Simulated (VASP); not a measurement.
# MgO (P6_3/mmc) in VASP: a series of runs

The runs below take MgO through single point, with PBEsol.

Everything below comes from runs of VASP 6.6.1. Logs are shortened: lines on timing, memory, paths and dates and some standing lists are left out, and cuts for length are marked.

### Step 1. The cell of the first run

Symmetry: P6_3/mmc, No. 194, hexagonal system. Conventional cell: a = 3.284 Å, b = 3.284 Å, c = 5.722 Å, α = 90.00°, β = 90.00°, γ = 120.00°. Within 3.1 Å of Mg (site symmetry -6m2) lie 6 O at 2.37 Å. O (site symmetry -3m) has 6 Mg at 2.37 Å and 2 O at 2.86 Å within 3.1 Å.

### Step 2. Single point, PBEsol (Ba replaced by Mg, lengths x 0.842, strained)

File INCAR:

```
PREC     = Accurate       # precision mode
ENCUT    = 600            # plane-wave cutoff, eV
EDIFF    = 1E-6           # SCF threshold, eV
ISMEAR   = 0              # smearing method
SIGMA    = 0.1            # smearing width, eV
LREAL    = False          # projectors in reciprocal space
LASPH    = True           # aspherical terms in the spheres
NELM     = 120            # most SCF steps
ALGO     = Normal         # electronic algorithm
ISIF     = 2              # what is computed and relaxed
LWAVE    = False          # write WAVECAR
LCHARG   = False          # write CHGCAR
GGA      = PS             # functional
NBANDS   = 16             # bands
GGA_COMPAT= False
```

File KPOINTS:

```
Automatic mesh
0
Gamma
  6 6 4
```

File POSCAR:

```
MgO
1.0
    3.2835865173      0.0000000000      0.0000000000
   -1.6417932586      2.8436693395      0.0000000000
    0.0000000000      0.0000000000      5.7218476097
Mg O
2 2
Direct
    0.3333333300      0.6666666700      0.2500000000
    0.6666666700      0.3333333300      0.7500000000
    0.0000000000      0.0000000000      0.5000000000
    0.0000000000      0.0000000000      0.0000000000
```

Potentials or basis: VASP PAW PBE potentials, release 64 (Mg, O).

The run is started by

```
> cat potpaw_PBE.64/Mg/POTCAR potpaw_PBE.64/O/POTCAR > POTCAR
> mpirun -np 1 vasp_std > vasp.out
```

OUTCAR:

```text
PREC = Accurate
   ENCUT = 600
   EDIFF = 1E-6
   ISMEAR = 0
   LREAL = False
   LASPH = True
   NELM = 120
   ISIF = 2
   GGA = PS

 ion  position               nearest neighbor table
   1  0.333  0.667  0.250-   3 2.37   4 2.37   3 2.37   4 2.37   3 2.37   4 2.37   2 3.43   2 3.43
                             2 3.43   2 3.43   2 3.43   2 3.43
   2  0.667  0.333  0.750-   3 2.37   4 2.37   3 2.37   4 2.37   3 2.37   4 2.37   1 3.43   1 3.43
                             1 3.43   1 3.43   1 3.43   1 3.43
   3  0.000  0.000  0.500-   1 2.37   2 2.37   1 2.37   2 2.37   2 2.37   1 2.37
   4  0.000  0.000  0.000-   1 2.37   2 2.37   1 2.37   2 2.37   2 2.37   1 2.37

  LATTYP: Found a hexagonal cell.
 ALAT       =     3.2835865173
 C/A-ratio  =     1.7425603314

  Lattice vectors:

 A1 = (   3.2835865173,   0.0000000000,   0.0000000000)
 A2 = (  -1.6417932586,   2.8436693395,   0.0000000000)
 A3 = (   0.0000000000,   0.0000000000,   5.7218476097)

Analysis of symmetry for initial positions (statically):
=====================================================================
 Subroutine PRICEL returns:
 Original cell was already a primitive cell.

 Routine SETGRP: Setting up the symmetry group for a
 hexagonal supercell.

 Subroutine GETGRP returns: Found 24 space group operations
 (whereof 12 operations were pure point group operations)
 out of a pool of 24 trial point group operations.

The static configuration has the point symmetry D_3d.
 The point group associated with its full space group is D_6h.

Analysis of symmetry for dynamics (positions and initial velocities):
=====================================================================
 Subroutine PRICEL returns:
 Original cell was already a primitive cell.

 Routine SETGRP: Setting up the symmetry group for a
 hexagonal supercell.

 Subroutine GETGRP returns: Found 24 space group operations
 (whereof 12 operations were pure point group operations)
 out of a pool of 24 trial point group operations.

The dynamic configuration has the point symmetry D_3d.
 The point group associated with its full space group is D_6h.

 Subroutine INISYM returns: Found 24 space group operations
 (whereof 12 operations are pure point group operations),
 and found     1 'primitive' translations

----------------------------------------------------------------------------------------

                                     Primitive cell

  volume of cell :      53.4274

  direct lattice vectors                    reciprocal lattice vectors
     3.283586517  0.000000000  0.000000000     0.304545044  0.175829163  0.000000000
    -1.641793259  2.843669339  0.000000000     0.000000000  0.351658326  0.000000000
     0.000000000  0.000000000  5.721847610     0.000000000  0.000000000  0.174768723

  length of vectors
     3.283586517  3.283586517  5.721847610     0.351658326  0.351658326  0.174768723

  position of ions in fractional coordinates (direct lattice)
     0.333333330  0.666666670  0.250000000
     0.666666670  0.333333330  0.750000000
     0.000000000  0.000000000  0.500000000
     0.000000000  0.000000000  0.000000000

  ion indices of the primitive-cell ions
   primitive index   ion index
                 1           1
                 2           2
                 3           3
                 4           4

----------------------------------------------------------------------------------------

 KPOINTS: Automatic mesh

Automatic generation of k-mesh.
 Grid dimensions read from file:
 generate k-points for:    6    6    4

 Generating k-lattice:

  Cartesian coordinates                     Fractional coordinates (reciprocal lattice)
     0.050757507  0.029304861  0.000000000     0.166666667  0.000000000  0.000000000
     0.000000000  0.058609721  0.000000000     0.000000000  0.166666667  0.000000000
     0.000000000  0.000000000  0.043692181     0.000000000  0.000000000  0.250000000

  Length of vectors
     0.058609721  0.058609721  0.043692181

  Shift w.r.t. Gamma in fractional coordinates (k-lattice)
     0.000000000  0.000000000  0.000000000

 Subroutine IBZKPT returns following result:
 ===========================================

 Found     21 irreducible k-points:

 Following reciprocal coordinates:
            Coordinates               Weight
  0.000000  0.000000  0.000000      1.000000
  0.166667 -0.000000  0.000000      6.000000
  0.333333 -0.000000  0.000000      6.000000
  0.500000 -0.000000  0.000000      3.000000
  0.166667  0.166667  0.000000      6.000000
  0.333333  0.166667  0.000000     12.000000
[... 13 lines left out ...]
  0.333333  0.166667  0.500000     12.000000
  0.333333  0.333333  0.500000      2.000000
   k-points           NKPTS =     21   k-points in BZ     NKDIM =     21   number of bands    NBANDS=     16
   number of dos      NEDOS =    301   number of ions     NIONS =      4
   total plane-waves  NPLWV =  37632
   dimension x,y,z NGX =    28 NGY =   28 NGZ =   48
   dimension x,y,z NGXF=    56 NGYF=   56 NGZF=   96
   ions per type =               2   2
   NGX,Y,Z   is equivalent  to a cutoff of  14.18, 14.18, 13.95 a.u.
   NGXF,Y,Z  is equivalent  to a cutoff of  28.35, 28.35, 27.89 a.u.
 SYSTEM =  unknown system
   PREC   = accura    normal or accurate (medium, high low for compatibility)
   ISTART =      0    job   : 0-new  1-cont  2-samecut
   ICHARG =      2    charge: 1-file 2-atom 10-const
   ISPIN  =      1    spin polarized calculation?
   LNONCOLLINEAR =      F non collinear calculations
   LSORBIT =      F    spin-orbit coupling
   LASPH  =      T    aspherical Exc in radial PAW
   ENCUT  =  600.0 eV  44.10 Ry    6.64 a.u.   6.56  6.56 11.43*2*pi/ulx,y,z
   NELM   =    120;   NELMIN=  2; NELMDL= -5     # of ELM steps
   EDIFF  = 0.1E-05   stopping-criterion for ELM
   LREAL  =      F    real-space projection
   EDIFFG = 0.1E-04   stopping-criterion for IOM
   NSW    =      0    number of steps for IOM
   IBRION =     -1    ionic relax: 0-MD 1-quasi-New 2-CG
   NFREE  =      0    steps in history (QN), initial steepest desc. (CG)
   ISIF   =      2    stress and relaxation
   ISYM   =      2    0-nonsym 1-usesym 2-fastsym
   POTIM  = 0.5000    time-step for ionic-motion
   TEBEG  =    0.0;   TEEND  =   0.0 temperature during run
   PSTRESS=    0.0 pullay stress
   NELECT =      16.0000    total number of electrons
   NUPDOWN=      -1.0000    fix difference up-down
   EMIN   =  10.00;   EMAX   =-10.00  energy-range for DOS
   EFERMI =   0.00;   METHOD = LEGACY
   ISMEAR =     0;   SIGMA  =   0.10  broadening in eV -4-tet -1-fermi 0-gaus
   EFERMI_NEDOS =   21; number of points for ismear=-14 and -15
   IALGO  =     38    algorithm
   IMIX   =      4    mixing-type and parameters
     AMIX     =   0.40;   BMIX     =  1.00
     AMIX_MAG =   1.60;   BMIX_MAG =  1.00
  volume/ion in A,a.u.               =      13.36        90.14
  Fermi-wavevector in a.u.,A,eV,Ry     =   1.095284  2.069787 16.322199  1.199648
  Thomas-Fermi vector in A             =   2.231605
   LORBIT       =      0    0 simple, 1 ext, 2 COOP (PROOUT), +10 PAW based schemes
   GGA     = PS    functional components
   LHFCALC =     F    Hartree Fock is set to
   AEXX    =    0.0000 exact exchange contribution
   IVDW    =     0    specifies the selected vdW correction
   LEPSILON=     F    determine dielectric tensor
   LRPA    =     F    only Hartree local field effects (RPA)
 non-spin polarized calculation
 Gauss-broadening in eV      SIGMA  =   0.10
  energy-cutoff  :      600.00
  volume of cell :       53.43
 maximum number of plane-waves:      1823
 NGX is ok and might be reduce to    28
   NGX = 13   NGY = 13   NGZ = 23

 number of electron      16.0000005 magnetization

 Free energy of the ion-electron system (eV)
  ---------------------------------------------------
  ext. energy  EPLUGINS =         0.00000000
  ---------------------------------------------------
  free energy    TOTEN  =       -22.52110574 eV

  energy without entropy =      -22.52110574  energy(sigma->0) =      -22.52110574

 E-fermi :   2.0368     XC(G=0):  -9.6948

 val. band max:        1.5816034069   @ k =   0.3333   0.3333   0.0000
 cond. band min:       2.4873238983   @ k =   0.0000   0.0000   0.0000
 fundamental gap:      0.9057204914
 Fermi energy:         2.0367820344

 k-point     1 :       0.0000    0.0000    0.0000
  band No.  band energies     occupation
      1     -14.8074      2.00000
      2     -14.1194      2.00000
      3      -2.7279      2.00000
      4       0.7362      2.00000
      5       0.7362      2.00000
      6       1.1921      2.00000
[... 8 lines left out ...]
     15      16.6768      0.00000
     16      16.6768      0.00000

 k-point     2 :       0.1667   -0.0000    0.0000
  band No.  band energies     occupation
      1     -14.6841      2.00000
      2     -14.0338      2.00000
      3      -2.4556      2.00000
      4      -0.5514      2.00000
      5       0.4940      2.00000
      6       0.5933      2.00000
[... 8 lines left out ...]
     15      14.6238      0.00000
     16      14.9429      0.00000

 k-point     3 :       0.3333   -0.0000    0.0000
  band No.  band energies     occupation
      1     -14.4227      2.00000
      2     -13.8544      2.00000
      3      -1.9457      2.00000
      4      -1.8265      2.00000
      5      -0.5962      2.00000
      6       0.3263      2.00000
[... 8 lines left out ...]
     15      13.6229      0.00000
     16      14.1146      0.00000

 k-point     4 :       0.5000   -0.0000    0.0000
  band No.  band energies     occupation
      1     -14.2836      2.00000
      2     -13.7603      2.00000
      3      -2.4845      2.00000
      4      -1.4567      2.00000
      5      -1.0595      2.00000
      6       0.2011      2.00000
[... 8 lines left out ...]
     15      13.0876      0.00000
     16      13.7250      0.00000
[... 267 lines left out ...]
 k-point    19 :       0.1667    0.1667    0.5000
  band No.  band energies     occupation
      1     -14.2107      2.00000
      2     -14.2107      2.00000
      3      -1.2033      2.00000
      4      -1.2033      2.00000
      5      -0.2409      2.00000
      6      -0.2409      2.00000
[... 8 lines left out ...]
     15      14.1009      0.00000
     16      14.1009      0.00000

 k-point    20 :       0.3333    0.1667    0.5000
  band No.  band energies     occupation
      1     -14.0357      2.00000
      2     -14.0357      2.00000
      3      -1.5809      2.00000
      4      -1.5809      2.00000
      5      -0.1770      2.00000
      6      -0.1770      2.00000
[... 8 lines left out ...]
     15      13.7497      0.00000
     16      13.7497      0.00000

 k-point    21 :       0.3333    0.3333    0.5000
  band No.  band energies     occupation
      1     -13.9768      2.00000
      2     -13.9768      2.00000
      3      -1.0704      2.00000
      4      -1.0704      2.00000
      5      -1.0262      2.00000
      6      -1.0262      2.00000
[... 8 lines left out ...]
     15      13.8898      0.00000
     16      13.8898      0.00000

------------------------ aborting loop because EDIFF is reached ----------------------------------------

  FORCE on cell =-STRESS in cart. coord.  units (eV):
  Direction    XX          YY          ZZ          XY          YZ          ZX
  --------------------------------------------------------------------------------------
  -------------------------------------------------------------------------------------
  Total       -8.3400079     -8.3400079     -8.6402561     -0.0000000     -0.0000000      0.0000000
  in kB     -250.0997143   -250.0997143   -259.1035418     -0.0000000     -0.0000000      0.0000000
  external PRESSURE =    -253.1009902 kB  Pullay stress =       0.0000000 kB

 VOLUME and BASIS-vectors are now :
 -----------------------------------------------------------------------------
  energy-cutoff  :      600.00
  volume of cell :       53.43
      direct lattice vectors                 reciprocal lattice vectors
     3.283586517  0.000000000  0.000000000     0.304545044  0.175829163  0.000000000
    -1.641793259  2.843669339  0.000000000     0.000000000  0.351658326  0.000000000
     0.000000000  0.000000000  5.721847610     0.000000000  0.000000000  0.174768723

 POSITION                                       TOTAL-FORCE (eV/Angst)
 -----------------------------------------------------------------------------------
     -0.00000      1.89578      1.43046        -0.000000      0.000000      0.000000
      1.64179      0.94789      4.29139         0.000000     -0.000000      0.000000
      0.00000      0.00000      2.86092         0.000000     -0.000000      0.000000
      0.00000      0.00000      0.00000        -0.000000     -0.000000      0.000000
 -----------------------------------------------------------------------------------
    total drift:                               -0.000004      0.000002     -0.000000

  FREE ENERGIE OF THE ION-ELECTRON SYSTEM (eV)
  ---------------------------------------------------
  free  energy   TOTEN  =       -22.5211057421 eV

  energy  without entropy=      -22.5211057421  energy(sigma->0) =      -22.52110574
```

It took 16 s on 1 thread of AMD EPYC 7R43 (Zen 3), shared host; peak memory 0.15 GiB.

Results:

| Quantity | Value |
| --- | --- |
| Free energy | -22.5211 eV |
| Pressure | -25.3 GPa |
| Band gap on the k mesh | 0.91 eV (least direct gap 1.18 eV) |

Stress tensor (GPa, compression positive):
```
-25.01   0.00   0.00
  0.00 -25.01   0.00
  0.00   0.00 -25.91
```

Levels at points of the mesh, in eV from the valence-band top:
| k point | band 5 | band 6 | band 7 | band 8 | band 9 | band 10 | band 11 | band 12 |
| --- | --- | --- | --- | --- | --- | --- | --- | --- |
| (0.00, 0.00, 0.00) | -0.85 | -0.39 | -0.39 | -0.27 | 0.91 | 5.76 | 6.69 | 11.64 |
| (0.50, 0.00, 0.00) | -2.64 | -1.38 | -0.86 | -0.03 | 4.14 | 5.78 | 6.96 | 9.21 |
| (0.00, 0.00, 0.50) | -0.63 | -0.63 | -0.63 | -0.63 | 3.11 | 3.11 | 9.87 | 9.87 |
| (0.50, 0.00, 0.50) | -1.73 | -1.73 | -1.13 | -1.13 | 5.60 | 5.60 | 7.17 | 7.17 |

Caveat: the cell differs from its parent crystal (Ba replaced by Mg, lengths x 0.842, strained); the cell stands under tension; the PAW data sets were made with another functional, which shifts forces and pressure a little. A k mesh can miss the band edges.

[end of part 1 of 2]
